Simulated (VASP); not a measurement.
# Ca (P6_3/mmc) in VASP: single point with PBE

Aim: the single point of Ca with PBE.

Everything below comes from runs of VASP 6.6.1. Logs are shortened: lines on timing, memory, paths and dates and some standing lists are left out, and cuts for length are marked.

## Step 1: The cell of the first run

Symmetry: P6_3/mmc, No. 194, hexagonal system. Conventional cell: a = 4.136 Å, b = 4.136 Å, c = 12.467 Å, α = 90.00°, β = 90.00°, γ = 120.00°. Within 5.2 Å of Ca (site symmetry -3m) lie 12 Ca at 3.93 to 4.14 Å. Ca (site symmetry -6m2) has 12 Ca at 3.93 to 4.14 Å within 5.2 Å.

This isn't the form of Ca at room conditions, which is fcc.

## Step 2: Single point, PBE (biaxial strain in the a-b plane: +6.0 %, then relaxed in part)

File INCAR:

```
ALGO = Fast
EDIFF = 1E-6
ENCUT = 520
GGA = PE
ISIF = 2
ISMEAR = 0
LASPH = True
LCHARG = True
LELF = True
LREAL = False
LVHAR = True
LWAVE = False
NBANDS = 28
NELM = 100
PREC = Accurate
SIGMA = 0.1
```

File KPOINTS:

```
k-points
0
Gamma
  15 15 4
```

File POSCAR:

```
Ca
1.0
    4.1363389358      0.0000000000      0.0000000000
   -2.0681694679      3.5821745971      0.0000000000
    0.0000000000      0.0000000000     12.4673129069
Ca
4
Direct
    0.0000000000      0.0000000000      0.0000000000
    0.3333333333      0.6666666667      0.2500000000
    0.0000000000      0.0000000000      0.5000000000
    0.6666666667      0.3333333333      0.7500000000
```

Potentials or basis: VASP PAW PBE potentials, release 64 (Ca_sv).

Started as:

```sh
cat potpaw_PBE.64/Ca_sv/POTCAR > POTCAR
mpirun -np 1 vasp_std > vasp.out
```

OUTCAR:

```text
EDIFF = 1E-6
   ENCUT = 520
   GGA = PE
   ISIF = 2
   ISMEAR = 0
   LASPH = True
   LREAL = False
   NELM = 100
   PREC = Accurate

 ion  position               nearest neighbor table
   1  0.000  0.000  0.000-
   2  0.333  0.667  0.250-
   3  0.000  0.000  0.500-
   4  0.667  0.333  0.750-

  LATTYP: Found a hexagonal cell.
 ALAT       =     4.1363389358
 C/A-ratio  =     3.0140936467

  Lattice vectors:

 A1 = (   4.1363389358,   0.0000000000,   0.0000000000)
 A2 = (  -2.0681694679,   3.5821745971,   0.0000000000)
 A3 = (   0.0000000000,   0.0000000000,  12.4673129069)

Analysis of symmetry for initial positions (statically):
=====================================================================
 Subroutine PRICEL returns:
 Original cell was already a primitive cell.

 Routine SETGRP: Setting up the symmetry group for a
 hexagonal supercell.

 Subroutine GETGRP returns: Found 24 space group operations
 (whereof 12 operations were pure point group operations)
 out of a pool of 24 trial point group operations.

The static configuration has the point symmetry D_3d.
 The point group associated with its full space group is D_6h.

Analysis of symmetry for dynamics (positions and initial velocities):
=====================================================================
 Subroutine PRICEL returns:
 Original cell was already a primitive cell.

 Routine SETGRP: Setting up the symmetry group for a
 hexagonal supercell.

 Subroutine GETGRP returns: Found 24 space group operations
 (whereof 12 operations were pure point group operations)
 out of a pool of 24 trial point group operations.

The dynamic configuration has the point symmetry D_3d.
 The point group associated with its full space group is D_6h.

 Subroutine INISYM returns: Found 24 space group operations
 (whereof 12 operations are pure point group operations),
 and found     1 'primitive' translations

----------------------------------------------------------------------------------------

                                     Primitive cell

  volume of cell :     184.7293

  direct lattice vectors                    reciprocal lattice vectors
[... 82 lines left out ...]
   PREC   = accura    normal or accurate (medium, high low for compatibility)
   ISTART =      0    job   : 0-new  1-cont  2-samecut
   ICHARG =      2    charge: 1-file 2-atom 10-const
   ISPIN  =      1    spin polarized calculation?
   LNONCOLLINEAR =      F non collinear calculations
   LSORBIT =      F    spin-orbit coupling
   LASPH  =      T    aspherical Exc in radial PAW
   ENCUT  =  520.0 eV  38.22 Ry    6.18 a.u.   7.69  7.69 23.18*2*pi/ulx,y,z
   NELM   =    100;   NELMIN=  2; NELMDL= -5     # of ELM steps
   EDIFF  = 0.1E-05   stopping-criterion for ELM
   LREAL  =      F    real-space projection
   EDIFFG = 0.1E-04   stopping-criterion for IOM
   NSW    =      0    number of steps for IOM
   IBRION =     -1    ionic relax: 0-MD 1-quasi-New 2-CG
   NFREE  =      0    steps in history (QN), initial steepest desc. (CG)
   ISIF   =      2    stress and relaxation
   ISYM   =      2    0-nonsym 1-usesym 2-fastsym
   POTIM  = 0.5000    time-step for ionic-motion
   TEBEG  =    0.0;   TEEND  =   0.0 temperature during run
   PSTRESS=    0.0 pullay stress
   NELECT =      40.0000    total number of electrons
   NUPDOWN=      -1.0000    fix difference up-down
   EMIN   =  10.00;   EMAX   =-10.00  energy-range for DOS
   EFERMI =   0.00;   METHOD = LEGACY
   ISMEAR =     0;   SIGMA  =   0.10  broadening in eV -4-tet -1-fermi 0-gaus
   EFERMI_NEDOS =   21; number of points for ismear=-14 and -15
   IALGO  =     68    algorithm
   IMIX   =      4    mixing-type and parameters
     AMIX     =   0.40;   BMIX     =  1.00
     AMIX_MAG =   1.60;   BMIX_MAG =  1.00
  volume/ion in A,a.u.               =      46.18       311.65
  Fermi-wavevector in a.u.,A,eV,Ry     =   0.983067  1.857726 13.148940  0.966420
  Thomas-Fermi vector in A             =   2.114197
   LORBIT       =      0    0 simple, 1 ext, 2 COOP (PROOUT), +10 PAW based schemes
   GGA     = PE    functional components
   LHFCALC =     F    Hartree Fock is set to
   AEXX    =    0.0000 exact exchange contribution
   IVDW    =     0    specifies the selected vdW correction
   LEPSILON=     F    determine dielectric tensor
   LRPA    =     F    only Hartree local field effects (RPA)
 non-spin polarized calculation
 RMM-DIIS sequential band-by-band and
 Gauss-broadening in eV      SIGMA  =   0.10
  energy-cutoff  :      520.00
  volume of cell :      184.73
 maximum number of plane-waves:      5033
 NGX is ok and might be reduce to    32

 number of electron      40.0000005 magnetization

 Free energy of the ion-electron system (eV)
  ---------------------------------------------------
  ext. energy  EPLUGINS =         0.00000000
  ---------------------------------------------------
  free energy    TOTEN  =        -7.58804545 eV

  energy without entropy =       -7.55836200  energy(sigma->0) =       -7.57320373

 E-fermi :   1.6608     XC(G=0):  -7.4601

 val. band max:        1.6587400230   @ k =   0.2667  -0.0000   0.0000
 cond. band min:       1.6648947398   @ k =   0.4000   0.0667   0.2500
 fundamental gap:      0.0061547168
 Fermi energy:         1.6607738622

 k-point     1 :       0.0000    0.0000    0.0000
  band No.  band energies     occupation
      1     -40.6087      2.00000
      2     -40.6037      2.00000
      3     -40.6007      2.00000
      4     -40.5958      2.00000
      5     -21.6529      2.00000
      6     -21.5934      2.00000
[... 733 lines left out ...]
     27       2.7990      0.00000
     28       3.2267      0.00000

 [... further k-points ...]
[... 5 lines left out ...]
  --------------------------------------------------------------------------------------
  -------------------------------------------------------------------------------------
  Total       -2.1175195     -2.1175195      0.0183044      0.0000000      0.0000000      0.0000000
  in kB      -18.3654795    -18.3654795      0.1587560      0.0000000      0.0000000      0.0000000
  external PRESSURE =     -12.1907343 kB  Pullay stress =       0.0000000 kB

 VOLUME and BASIS-vectors are now :
 -----------------------------------------------------------------------------
  energy-cutoff  :      520.00
  volume of cell :      184.73
      direct lattice vectors                 reciprocal lattice vectors
     4.136338936  0.000000000  0.000000000     0.241759685  0.139580019  0.000000000
    -2.068169468  3.582174597  0.000000000     0.000000000  0.279160039  0.000000000
     0.000000000  0.000000000 12.467312907     0.000000000  0.000000000  0.080209746

 POSITION                                       TOTAL-FORCE (eV/Angst)
 -----------------------------------------------------------------------------------
      0.00000      0.00000      0.00000        -0.000000      0.000000      0.000000
     -0.00000      2.38812      3.11683        -0.000000      0.000000      0.000000
      0.00000      0.00000      6.23366        -0.000000      0.000000      0.000000
      2.06817      1.19406      9.35048         0.000000     -0.000000     -0.000000
 -----------------------------------------------------------------------------------
    total drift:                               -0.000000      0.000000      0.000000

  FREE ENERGIE OF THE ION-ELECTRON SYSTEM (eV)
  ---------------------------------------------------
  free  energy   TOTEN  =        -7.5880454544 eV

  energy  without entropy=       -7.5583620039  energy(sigma->0) =       -7.57320373
```

stdout:

```text
POSCAR found type information on POSCAR Ca
 POSCAR found :  1 types and       4 ions
 scaLAPACK will be used
 LDA part: xc-table for (Slater+PW92), standard interpolation
 POSCAR, INCAR and KPOINTS ok, starting setup
 FFT: planning ... GRIDC
 FFT: planning ... GRID_SOFT
 FFT: planning ... GRID
 WAVECAR not read
 entering main loop
WARNING in EDDRMM: call to ZHEGV failed, returncode =   8  4     24
WARNING in EDDRMM: call to ZHEGV failed, returncode =   8  4     19
WARNING in EDDRMM: call to ZHEGV failed, returncode =   8  4     24
```

It took 4.9 min on 1 thread of Intel Xeon 6975P-C (Granite Rapids), shared host; peak memory 0.5 GiB.

What came out:

- Free energy: -7.5880 eV
- Pressure: -1.2 GPa
- Band gap on the k mesh: zero (bands 20 and 21 overlap by 0.43 eV)

Caveat: the cell differs from its parent crystal (biaxial strain in the a-b plane: +6.0 %, then relaxed in part).
